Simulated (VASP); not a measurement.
Input of a VASP 6.6.1 run:

The input INCAR:

```
  ALGO = Normal
  EDIFF = 1E-8
  ENCUT = 420
  GGA = PE
  GGA_COMPAT = F
  ISIF = 2
  ISMEAR = -1
  LASPH = T
  LCHARG = F
  LEFG = T
  LREAL = F
  LWAVE = F
  NBANDS = 15
  NELM = 120
  PREC = Accurate
  SIGMA = 0.05
```

KPOINTS

```
k-points
0
Gamma
  13 13 11
```

Contents of POSCAR:

```
HfB2
1.0
    3.2028001025      0.0000000000      0.0000000000
   -1.6014000513      2.7737062520      0.0000000000
    0.0000000000      0.0000000000      3.4800000000
Hf B
1 2
Direct
    0.0000000000      0.0000000000      0.0000000000
    0.3333333333      0.6666666667      0.5000000000
    0.6666666667      0.3333333333      0.5000000000
```

Potentials or basis: VASP PAW PBE potentials, release 64 (Hf_pv, B).

Command:

```bash
$ cat potpaw_PBE.64/Hf_pv/POTCAR potpaw_PBE.64/B/POTCAR > POTCAR
$ mpirun -np 1 vasp_std > vasp.out
```

(1) Estimate the band gap on the k mesh.

(2) Predict the pressure.

Answers

(1) zero (bands 8 and 9 overlap by 0.94 eV).

(2) -8.8 GPa.

Caveat: the cell differs from its parent crystal (equal xx and yy strain of +2 %); the stress differs along the axes, from -11 to -4 GPa; without QUAD_EFG the Cq values of the log hold for a quadrupole moment of 1 mb, not for the nuclei; spin-orbit coupling is left out, which moves the levels of the heavy elements.

The VASP run behind this (3 atoms in its input) took 38 s (wall time) on one MPI rank of Intel Xeon Platinum 8259CL (Skylake/Cascade Lake). The host was shared with other jobs.
